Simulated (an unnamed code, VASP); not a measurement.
C in VASP and in the unnamed code

```
CELL_PARAMETERS angstrom
1.19832 0.69185 3.20089
-1.19832 0.69185 3.20089
0.00000 -1.38370 3.20089
ATOMIC_POSITIONS crystal
C 0.15845 0.17472 0.16658
C 0.84155 0.82528 0.83342
```

Change from the starting cell: mode 5 frozen in at -0.020 Å, equal normal strain along x, y and z -0.0250.

Alike in both runs: task single point; functional PBEsol; dispersion D3(BJ); k mesh 15 × 15 × 15; occupations gaussian, width 0.05 eV; no spin polarisation.

|  | VASP | unnamed code |
| --- | --- | --- |
| version | VASP 6.6.1 | unnamed code |
| potentials or method | VASP PAW PBE potentials, release 64 (C) | scalar-relativistic, plane waves, PAW |
| plane-wave cutoff (eV) | 520 | 520 |
| valence electrons in the cell | 8 | 8 |

The unnamed code gave:

- gap on the k mesh at the Fermi level (eV): 0.30
- least direct gap on the mesh (eV): 0.30
- pressure (GPa): 27.5
- traceless stress, the component that is largest in VASP (GPa): -26.38
- rms of the force components (eV/Å): 1.504

Q: Which values does VASP return?

A: gap on the k mesh at the Fermi level (eV): 0.30; least direct gap on the mesh (eV): 0.30; pressure (GPa): 28.3; traceless stress, the component that is largest in VASP (GPa): -27.29; rms of the force components (eV/Å): 1.505.

VASP's potentials were made for PBE, not for PBEsol, and the unnamed code warns of the same on its side. Atom by atom the forces differ by 0.001 eV/Å (rms over components).

How long it took:

|  | VASP | unnamed code |
| --- | --- | --- |
| wall time | not given | 18 s |
| run on | 1 core | 1 thread |
| processor | Intel Xeon 6975P-C (Granite Rapids) | AMD EPYC 7R43 (Zen 3) |
| launch command | `mpirun -np 1 vasp_std > vasp.out` | `dft run input.yaml --threads 1 --pin off --max-ram 2048MiB --backend cpu --events-out ev --progress --plain --runs-dir out` |

Each run was timed once on a shared host, so it is rough. A time includes anything else that the run computed. The unnamed code was a development build.
